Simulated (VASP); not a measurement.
**FeO: single point with PBE+U**

The system is FeO.

```xyz
4
Lattice="2.6125 0.0000 2.6125 0.0000 2.6125 2.6125 0.0000 0.0000 5.2249" Properties=species:S:1:pos:R:3 pbc="T T T"
Fe    0.0000    0.0000    0.0000
Fe    0.0000    0.0000    2.6125
O     1.3062    1.3062    6.5312
O     1.3062    1.3062    3.9187
```

```json
{
  "Program": "VASP 6.6.1",
  "Task": "single point",
  "Functional": "PBE",
  "Potentials or basis": "VASP PAW PBE potentials, release 64 (Fe, O)",
  "Cutoff": "600 eV",
  "k mesh": "7 × 7 × 7",
  "Occupations": "gaussian, width 0.05 eV",
  "Spin": "collinear spin, zero start",
  "Starting moments": "[0.0, 0.0, 0.0, 0.0] μB",
  "Hubbard terms": "Fe d U = 7.0 eV, J = 0.5 eV"
}
```

The pressure is -11.3 GPa and the band gap on the k mesh is zero (filled and empty bands overlap). The net moment is 0.00 μB per cell. The valence electrons inside the program's atomic spheres are Fe 7.00; O 4.91.

Levels at points of the mesh, in eV from the Fermi level:
Spin up:
```
           k point  band 10  band 11  band 12  band 13  band 14  band 15  band 16  band 17  band 18  band 19
(0.00, 0.00, 0.00)    -3.39    -2.41    -2.41     0.25     0.25     0.25     1.09     1.56     1.56     1.56
```
Spin down:
```
           k point  band 12  band 13  band 14  band 15  band 16  band 17
(0.00, 0.00, 0.00)    -2.41     0.25     0.25     0.25     1.09     1.56
```

Eigenvalues of the final occupation matrices:
| site | spin | trace | eigenvalues |
| --- | --- | --- | --- |
| site 1 d | 1 | 3.21 | 0.43 0.43 0.43 0.96 0.96 |
| site 1 d | 2 | 3.21 | 0.43 0.43 0.43 0.96 0.96 |
| site 2 d | 1 | 3.21 | 0.43 0.43 0.43 0.96 0.96 |
| site 2 d | 2 | 3.21 | 0.43 0.43 0.43 0.96 0.96 |

Wall time 2.4 min on 1 thread of Intel(R) Xeon(R) Processor (Emerald Rapids), on a shared host, peak memory 0.23 GiB.

Caveat: the cell stands under tension; no moment was typed at the start, so none could form.
